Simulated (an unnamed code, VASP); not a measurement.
# Two plane-wave programs on InSb

INCAR

```
SYSTEM = InSb
PREC = Accurate
ENCUT = 520
EDIFF = 1E-7
ISMEAR = 0
SIGMA = 0.1
LREAL = .FALSE.
LASPH = .TRUE.
NELM = 80
ALGO = Normal
ISIF = 2
LWAVE = .FALSE.
LCHARG = .FALSE.
GGA = PE
NBANDS = 16
```

Contents of KPOINTS:

```
Automatic mesh
0
G
  6 4 6
  0 0 0
```

The input POSCAR:

```
InSb
1.0
    2.9189999100      0.0000000000      0.0000000000
    0.0000000000      5.6180000300      0.0000000000
    0.0000000000      0.0000000000      3.0659999800
In Sb
1 1
Direct
    0.0000000000      0.0000000000      0.0000000000
    0.0000000000      0.5000000000      0.7500000000
```

Input for the unnamed code:

```yaml
crystal:
  lattice:
    - [2.91899991, 0.0, 0.0]
    - [0.0, 5.61800003, 0.0]
    - [0.0, 0.0, 3.06599998]
  atoms:
    - { symbol: In, position: [0.0, 0.0, 0.0] }
    - { symbol: Sb, position: [0.0, 0.5, 0.75] }
basis:
  ecutwfc: 420
kpoints:
  mp_grid: { grid: [6, 4, 6] }
hamiltonian:
  xc: pbe
scf:
  occupations: { method: gaussian, width: 0.1 }
  lower_state_search: "off"
output:
  forces: true
  stress: true
  eigenvalues: true
```

Alike in both runs: task single point; functional PBE; k mesh 6 × 4 × 6; occupations gaussian, width 0.1 eV; no spin polarisation.

|  | VASP | unnamed code |
| --- | --- | --- |
| version | VASP 6.6.1 | unnamed code |
| potentials or method | VASP PAW PBE potentials, release 64 (In_d, Sb), cutoff 520 eV | scalar-relativistic, plane waves, PAW |
| valence electrons in the cell | 18 | 28 |

The unnamed code gave:

- gap on the k mesh at the Fermi level (eV): none
- pressure (GPa): 10.3
- traceless stress, the component that is largest in VASP (GPa): -2.19
- rms of the force components (eV/Å): 0.098

Question: Which values does VASP return?

Answer: gap on the k mesh at the Fermi level (eV): none; pressure (GPa): 10.3; traceless stress, the component that is largest in VASP (GPa): -2.20; rms of the force components (eV/Å): 0.098.

Atom by atom the forces differ by 0.001 eV/Å (rms over components). A gap of «none» marks a metal or a gap that the smearing closes. VASP's potentials hold 18 valence electrons a cell and the unnamed code's 28, so a difference there can come from the potentials and not from the codes.

Neither program's run includes spin-orbit coupling.

Time and hardware:

- unnamed code: 1.9 s of wall time on 1 thread of an Intel Xeon 6975P-C (Granite Rapids), started by `dft run input.yaml --threads 1 --pin off --max-ram 2560MiB --backend cpu --events-out ev --progress --plain --runs-dir out`.

Each time is that of a single run on a shared host, so it is rough. A run may also have computed things that aren't shown. The unnamed code was a development build.
